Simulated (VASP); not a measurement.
Fe: single point with PBEsol

Crystal: Fe.

```
Fe
1.0
    -1.81133   -1.81133   -3.62266
     1.81133   -1.81133    0.00000
    -1.81133   -1.81133    0.00000
Fe
2
Direct
  0.00000 0.00000 0.00000
  0.50000 0.50000 0.00000
```

This isn't the form of Fe at room conditions, which is bcc.

- Program: VASP 6.6.1
- Task: single point
- Functional: PBEsol
- Potentials or basis: VASP PAW PBE potentials, release 64 (Fe)
- Cutoff: 520 eV
- k mesh: 8 × 10 × 13
- Occupations: gaussian, width 0.1 eV
- Spin: no spin polarisation

The pressure is -38.4 GPa. The band gap on the k mesh is zero (bands 8 and 9 overlap by 1.27 eV).

Levels at points of the mesh, in eV from the Fermi level:
| k point | band 6 | band 7 | band 8 | band 9 | band 10 | band 11 |
| --- | --- | --- | --- | --- | --- | --- |
| (0.00, 0.00, 0.00) | -1.32 | -0.07 | -0.07 | 0.76 | 1.00 | 1.01 |
| (0.50, 0.00, 0.00) | -0.84 | -0.35 | -0.35 | -0.35 | -0.35 | 0.34 |
| (0.00, 0.50, 0.00) | -1.85 | -0.60 | -0.60 | -0.10 | -0.10 | 2.28 |
| (0.50, 0.50, 0.00) | -1.39 | 0.20 | 0.20 | 0.79 | 0.79 | 0.79 |

It took 2.8 min on 1 thread of Intel(R) Xeon(R) Platinum 8259CL CPU @ 2.50GHz (Skylake/Cascade Lake), on a shared host, peak memory 0.27 GiB.

Caveat: the cell stands under tension; the PAW data sets were made with another functional, which shifts forces and pressure a little; the run has no spin polarisation. Spin polarisation is off, so any magnetic state and its effect on volume and gap are missing.
